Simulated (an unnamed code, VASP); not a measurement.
**One calculation of ReCl, two programs**

```xyz
4
Lattice="2.7958 0.0000 0.0000 -1.3979 2.4212 0.0000 0.0000 0.0000 13.9968" Properties=species:S:1:pos:R:3 pbc="T T T"
Re    0.0000    1.6142    1.5928
Re    1.3979    0.8071    8.5912
Cl    0.0000    1.6142    3.7554
Cl    1.3979    0.8071   10.7538
```

Alike in both runs: functional PBE; k mesh 18 × 18 × 4; occupations gaussian, width 0.1 eV; no spin polarisation.

The unnamed code relaxed the structure, and its values are those at the end. VASP's run is a single point on that final structure, the one shown.

```csv
,VASP,unnamed code
version,VASP 6.6.1,unnamed code
potentials or method,"VASP PAW PBE potentials, release 64 (Re, Cl)","scalar-relativistic, plane waves, PAW"
plane-wave cutoff (eV),520,420
valence electrons in the cell,28,44
```

VASP gave:

| Item | Value |
| --- | --- |
| gap on the k mesh at the Fermi level (eV) | none |
| pressure (GPa) | 0.0 |
| rms of the force components (eV/Å) | 0.075 |

**Question.** Estimate the unnamed code's values.

**Answer.** gap on the k mesh at the Fermi level (eV): none; pressure (GPa): 0.0; rms of the force components (eV/Å): 0.000.

A gap of «none» marks a metal or a gap that the smearing closes. VASP's potentials hold 28 valence electrons a cell and the unnamed code's 44, so a difference there can come from the potentials and not from the codes.

Spin-orbit coupling is off throughout.

Run times:

- unnamed code: 60 s of wall time on 1 thread of an Arm Neoverse V1, started by `dft run input.yaml --threads 1 --pin off --max-ram 2560MiB --backend cpu --events-out ev --progress --plain --runs-dir out`.

Each run was timed once on a shared host, so it is rough. The unnamed code's time covers its whole relaxation, of 2 steps. The unnamed code was a development build. These times show the scale of the cost.
